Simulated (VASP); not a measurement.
# Rb in VASP: single point with PBE

Aim: the single point of Rb with PBE.

All numbers are computed with VASP 6.6.1; they aren't measurements. Logs are shortened: lines on timing, memory, paths and dates and some standing lists are left out, and cuts for length are marked.

### Step 1. The cell of the first run

The cell holds a sublattice, 2 atoms: a = 6.891 Å, b = 6.891 Å, c = 6.891 Å, α = 60.00°, β = 60.00°, γ = 60.00°.

### Step 2. Single point, PBE

Input file INCAR:

```
SYSTEM = Rb
ALGO = Normal ; EDIFF = 1E-6
ENCUT = 400 ; GGA = PE
GGA_COMPAT = .FALSE. ; ISIF = 2
ISMEAR = 0 ; LASPH = .TRUE.
LCHARG = .FALSE. ; LREAL = .FALSE.
LWAVE = .FALSE. ; NBANDS = 16
NELM = 120 ; PREC = Accurate
SIGMA = 0.1
```

Input file KPOINTS:

```
k-points
0
G
  6 6 6
  0 0 0
```

Input file POSCAR:

```
Rb
1.0
    0.0000000000      4.8726300000      4.8726300000
    4.8726300000      0.0000000000      4.8726300000
    4.8726300000      4.8726300000      0.0000000000
Rb
2
Direct
    0.7500000000      0.7500000000      0.7500000000
    0.2500000000      0.2500000000      0.2500000000
```

Potentials or basis: VASP PAW PBE potentials, release 64 (Rb_sv).

Run with:

```console
$ cat potpaw_PBE.64/Rb_sv/POTCAR > POTCAR
$ mpirun -np 1 vasp_std > vasp.out
```

OUTCAR:

```text
SYSTEM = Rb
   EDIFF = 1E-6
   ENCUT = 400
   GGA = PE
   ISIF = 2
   ISMEAR = 0
   LASPH = .TRUE.
   LREAL = .FALSE.
   NELM = 120
   PREC = Accurate

 ion  position               nearest neighbor table
   1  0.750  0.750  0.750-   2 4.87   2 4.87   2 4.87   2 4.87   2 4.87   2 4.87
   2  0.250  0.250  0.250-   1 4.87   1 4.87   1 4.87   1 4.87   1 4.87   1 4.87

  LATTYP: Found a face centered cubic cell.
 ALAT       =     9.7452600000

  Lattice vectors:

 A1 = (   0.0000000000,   4.8726300000,   4.8726300000)
 A2 = (   4.8726300000,   0.0000000000,   4.8726300000)
 A3 = (   4.8726300000,   4.8726300000,   0.0000000000)

Analysis of symmetry for initial positions (statically):
=====================================================================
 Subroutine PRICEL returns following result:

  LATTYP: Found a simple cubic cell.
 ALAT       =     4.8726300000

  Lattice vectors:

 A1 = (  -4.8726300000,   0.0000000000,   0.0000000000)
 A2 = (   0.0000000000,   0.0000000000,   4.8726300000)
 A3 = (   0.0000000000,   4.8726300000,   0.0000000000)

   2 primitive cells build up your supercell.

 Routine SETGRP: Setting up the symmetry group for a
 face centered cubic supercell.

 Subroutine GETGRP returns: Found 48 space group operations
 (whereof 48 operations were pure point group operations)
 out of a pool of 48 trial point group operations.

The static configuration has the point symmetry O_h .

Analysis of symmetry for dynamics (positions and initial velocities):
=====================================================================
 Subroutine PRICEL returns following result:

  LATTYP: Found a simple cubic cell.
 ALAT       =     4.8726300000

  Lattice vectors:

 A1 = (  -4.8726300000,   0.0000000000,   0.0000000000)
 A2 = (   0.0000000000,   0.0000000000,   4.8726300000)
 A3 = (   0.0000000000,   4.8726300000,   0.0000000000)

   2 primitive cells build up your supercell.

 Routine SETGRP: Setting up the symmetry group for a
 face centered cubic supercell.

 Subroutine GETGRP returns: Found 48 space group operations
 (whereof 48 operations were pure point group operations)
 out of a pool of 48 trial point group operations.

The dynamic configuration has the point symmetry O_h .

[... 81 lines left out ...]
   ISPIN  =      1    spin polarized calculation?
   LNONCOLLINEAR =      F non collinear calculations
   LSORBIT =      F    spin-orbit coupling
   LASPH  =      T    aspherical Exc in radial PAW
   ENCUT  =  400.0 eV  29.40 Ry    5.42 a.u.  11.24 11.24 11.24*2*pi/ulx,y,z
   NELM   =    120;   NELMIN=  2; NELMDL= -5     # of ELM steps
   EDIFF  = 0.1E-05   stopping-criterion for ELM
   LREAL  =      F    real-space projection
   EDIFFG = 0.1E-04   stopping-criterion for IOM
   NSW    =      0    number of steps for IOM
   IBRION =     -1    ionic relax: 0-MD 1-quasi-New 2-CG
   NFREE  =      0    steps in history (QN), initial steepest desc. (CG)
   ISIF   =      2    stress and relaxation
   ISYM   =      2    0-nonsym 1-usesym 2-fastsym
   POTIM  = 0.5000    time-step for ionic-motion
   TEBEG  =    0.0;   TEEND  =   0.0 temperature during run
   PSTRESS=    0.0 pullay stress
   NELECT =      18.0000    total number of electrons
   NUPDOWN=      -1.0000    fix difference up-down
   EMIN   =  10.00;   EMAX   =-10.00  energy-range for DOS
   EFERMI =   0.00;   METHOD = LEGACY
   ISMEAR =     0;   SIGMA  =   0.10  broadening in eV -4-tet -1-fermi 0-gaus
   EFERMI_NEDOS =   21; number of points for ismear=-14 and -15
   IALGO  =     38    algorithm
   IMIX   =      4    mixing-type and parameters
     AMIX     =   0.40;   BMIX     =  1.00
     AMIX_MAG =   1.60;   BMIX_MAG =  1.00
  volume/ion in A,a.u.               =     115.69       780.70
  Fermi-wavevector in a.u.,A,eV,Ry     =   0.698863  1.320660  6.645220  0.488410
  Thomas-Fermi vector in A             =   1.782584
   LORBIT       =      0    0 simple, 1 ext, 2 COOP (PROOUT), +10 PAW based schemes
   GGA     = PE    functional components
   LHFCALC =     F    Hartree Fock is set to
   AEXX    =    0.0000 exact exchange contribution
   IVDW    =     0    specifies the selected vdW correction
   LEPSILON=     F    determine dielectric tensor
   LRPA    =     F    only Hartree local field effects (RPA)
 non-spin polarized calculation
 Gauss-broadening in eV      SIGMA  =   0.10
  energy-cutoff  :      400.00
  volume of cell :      231.38
 maximum number of plane-waves:      4279
 NGX is ok and might be reduce to    48
   NGX = 23   NGY = 23   NGZ = 23

 number of electron      18.0000000 magnetization

 Free energy of the ion-electron system (eV)
  ---------------------------------------------------
  ext. energy  EPLUGINS =         0.00000000
  ---------------------------------------------------
  free energy    TOTEN  =        -1.64297800 eV

  energy without entropy =       -1.62270632  energy(sigma->0) =       -1.63284216

 E-fermi :  -0.4291     XC(G=0):  -4.9047

 val. band max:       -0.4299182700   @ k =  -0.3333   0.3333   0.1667
 cond. band min:      -0.3821902716   @ k =  -0.3333   0.5000   0.1667
 fundamental gap:      0.0477279984
 Fermi energy:        -0.4290899273

 k-point     1 :       0.0000    0.0000    0.0000
  band No.  band energies     occupation
      1     -29.5913      2.00000
      2     -29.5853      2.00000
      3     -13.6922      2.00000
      4     -13.6922      2.00000
      5     -13.6922      2.00000
      6     -13.6387      2.00000
[... 281 lines left out ...]
      3     -13.7059      2.00000
      4     -13.7018      2.00000
      5     -13.6832      2.00000
      6     -13.6498      2.00000
[... 8 lines left out ...]
     15       2.3973      0.00000
     16       2.7963      0.00000

------------------------ aborting loop because EDIFF is reached ----------------------------------------

  FORCE on cell =-STRESS in cart. coord.  units (eV):
  Direction    XX          YY          ZZ          XY          YZ          ZX
  --------------------------------------------------------------------------------------
  -------------------------------------------------------------------------------------
  Total       -0.3558213     -0.3558213     -0.3558213      0.0000000     -0.0000000      0.0000000
  in kB       -2.4638952     -2.4638952     -2.4638952      0.0000000     -0.0000000      0.0000000
  external PRESSURE =      -2.4638952 kB  Pullay stress =       0.0000000 kB

 VOLUME and BASIS-vectors are now :
 -----------------------------------------------------------------------------
  energy-cutoff  :      400.00
  volume of cell :      231.38
      direct lattice vectors                 reciprocal lattice vectors
     0.000000000  4.872630000  4.872630000    -0.102613989  0.102613989  0.102613989
     4.872630000  0.000000000  4.872630000     0.102613989 -0.102613989  0.102613989
     4.872630000  4.872630000  0.000000000     0.102613989  0.102613989 -0.102613989

 POSITION                                       TOTAL-FORCE (eV/Angst)
 -----------------------------------------------------------------------------------
      7.30894      7.30894      7.30894         0.000000      0.000000      0.000000
      2.43632      2.43632      2.43632        -0.000000     -0.000000     -0.000000
 -----------------------------------------------------------------------------------
    total drift:                               -0.000000     -0.000000      0.000000

  FREE ENERGIE OF THE ION-ELECTRON SYSTEM (eV)
  ---------------------------------------------------
  free  energy   TOTEN  =        -1.6429780027 eV

  energy  without entropy=       -1.6227063188  energy(sigma->0) =       -1.63284216
```

Run time: 73 s. Hardware: 1 thread of AMD EPYC 7R43 (Zen 3), shared host; peak memory 0.26 GiB.

Results:

| Property | Result |
| --- | --- |
| Free energy | -1.6430 eV |
| Pressure | -0.2 GPa |
| Band gap on the k mesh | zero (bands 9 and 10 overlap by 0.39 eV) |

The gap in the log of VASP goes by the Fermi energy; the results here count the filled bands.